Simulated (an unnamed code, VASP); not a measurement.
# Two plane-wave programs on Cd

The input INCAR:

```
  PREC = Accurate
  ENCUT = 520
  EDIFF = 1E-7
  ISMEAR = -1
  SIGMA = 0.05
  LREAL = F
  LASPH = T
  NELM = 80
  ALGO = Normal
  ISIF = 2
  LWAVE = F
  LCHARG = T
  GGA = PE
  LELF = T
  LVHAR = T
  NBANDS = 32
```

The input KPOINTS:

```
Automatic mesh
0
Gamma
  10 10 3
```

The input POSCAR:

```
Cd
1.0
    3.1537314237      0.0000000000      0.0000000000
   -1.5768657119      2.7312115296      0.0000000000
    0.0000000000      0.0000000000     10.6353131517
Cd
4
Direct
    0.6666666667      0.3333333333      0.7500000000
    0.0000000000      0.0000000000      0.5000000000
    0.3333333333      0.6666666667      0.2500000000
    0.0000000000      0.0000000000      0.0000000000
```

input.yaml

```yaml
crystal:
  lattice:
    - [3.1537314237, 0.0, 0.0]
    - [-1.5768657119, 2.7312115296, 0.0]
    - [0.0, 0.0, 10.6353131517]
  atoms:
    - { symbol: Cd, position: [0.6666666667, 0.3333333333, 0.75] }
    - { symbol: Cd, position: [0.0, 0.0, 0.5] }
    - { symbol: Cd, position: [0.3333333333, 0.6666666667, 0.25] }
    - { symbol: Cd, position: [0.0, 0.0, 0.0] }
hamiltonian:
  xc: pbe
  pseudopotentials: { kind: paw }
kpoints:
  mp_grid: { grid: [10, 10, 3] }
scf:
  occupations: { method: fermi_dirac, width: 0.05 }
output:
  forces: true
  stress: true
  eigenvalues: true
```

Alike in both runs: task single point; functional PBE; k mesh 10 × 10 × 3; occupations fermi-dirac, width 0.05 eV; no spin polarisation.

|  | VASP | unnamed code |
| --- | --- | --- |
| version | VASP 6.6.1 | unnamed code |
| potentials or method | VASP PAW PBE potentials, release 64 (Cd) | unnamed-code PAW |
| plane-wave cutoff (eV) | 520 | 420 |
| valence electrons in the cell | 48 | 80 |

|  | VASP | unnamed code | unnamed code less VASP |
| --- | --- | --- | --- |
| gap on the k mesh at the Fermi level (eV) | none | none | - |
| pressure (GPa) | 0.1 | -0.2 | -0.23 |
| traceless stress, the component that is largest in VASP (GPa) | -0.12 | -0.10 | +0.022 |

A gap of «none» marks a metal or a gap that the smearing closes. VASP's potentials hold 48 valence electrons a cell and the unnamed code's 80, so a difference there can come from the potentials and not from the codes.

Time and hardware:

|  | VASP | unnamed code |
| --- | --- | --- |
| wall time | not given | 2 s |
| run on | 1 core | 2 threads |
| processor | Intel Xeon 8259CL | Arm Neoverse V2 |
| launch command | `mpirun -np 1 vasp_std > vasp.out` | `dft run input.yaml --threads 2 --pin off --max-ram 5120MiB --backend cpu --events-out ev --progress --plain --runs-dir out` |

Each time is that of a single run on a host shared with other jobs, which can slow it. A time includes anything else that the run computed. The unnamed code was a development build. These times show the scale of the cost.
